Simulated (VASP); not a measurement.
Bi3B5:

```
CELL_PARAMETERS angstrom
-3.16947 3.16947 3.16947
3.16947 -3.16947 3.16947
3.16947 3.16947 -3.16947
ATOMIC_POSITIONS crystal
B 0.00000 0.00000 0.00000
B 0.00000 0.00000 0.50000
B 0.00000 0.50000 0.00000
B 0.50000 0.00000 0.00000
B 0.50000 0.50000 0.50000
Bi 0.00000 0.50000 0.50000
Bi 0.50000 0.50000 0.00000
Bi 0.50000 0.00000 0.50000
```

| Quantity | Value |
| --- | --- |
| Program | VASP 6.6.1 |
| Task | relaxation of cell and atoms |
| Functional | PBE |
| Potentials or basis | VASP PAW PBE potentials, release 64 (B, Bi_d) |
| Cutoff | 600 eV |
| k mesh | 8 × 8 × 8, shifted |
| Occupations | gaussian, width 0.1 eV |
| Spin | no spin polarisation |

At the start: pressure 4.0 GPa; volume 15.92 Å³/atom.

Task: Where does the relaxation end?

Result: Over 3 steps the energy falls by 9.2 meV/atom and the volume is 16.69 Å³/atom (+4.8 %); space group Im-3m (No. 229, to 0.1 Å) before and after.

The path:
| step | energy change (eV) | largest force (eV/Å) | pressure (GPa) | volume (Å³) |
| --- | --- | --- | --- | --- |
| 1 | 0.0000 | 0.0000 | 4.00 | 127.36 |
| 2 | -0.0704 | 0.0000 | -0.74 | 134.82 |
| 3 | -0.0734 | 0.0000 | 0.01 | 133.49 |

Final structure:
```cif
data_structure
_symmetry_space_group_name_H-M 'P 1'
_symmetry_Int_Tables_number 1
_cell_length_a 5.5764
_cell_length_b 5.5764
_cell_length_c 5.5764
_cell_angle_alpha 109.471
_cell_angle_beta 109.471
_cell_angle_gamma 109.471
_cell_volume 133.49
loop_
_atom_site_label
_atom_site_type_symbol
_atom_site_fract_x
_atom_site_fract_y
_atom_site_fract_z
_atom_site_occupancy
B1 B 0.00000 0.00000 0.00000 1
B2 B 0.00000 0.00000 0.50000 1
B3 B 0.00000 0.50000 0.00000 1
B4 B 0.50000 0.00000 0.00000 1
B5 B 0.50000 0.50000 0.50000 1
Bi1 Bi 0.00000 0.50000 0.50000 1
Bi2 Bi 0.50000 0.50000 0.00000 1
Bi3 Bi 0.50000 0.00000 0.50000 1
```

Cost: the PBE cell relaxation behind this (8 atoms in its input) needed 3.2 min (wall time) on one MPI rank of Intel Xeon 6975P-C (Granite Rapids). Command: `mpirun -np 1 vasp_std > vasp.out`. The host was shared with other jobs, which can slow a run.
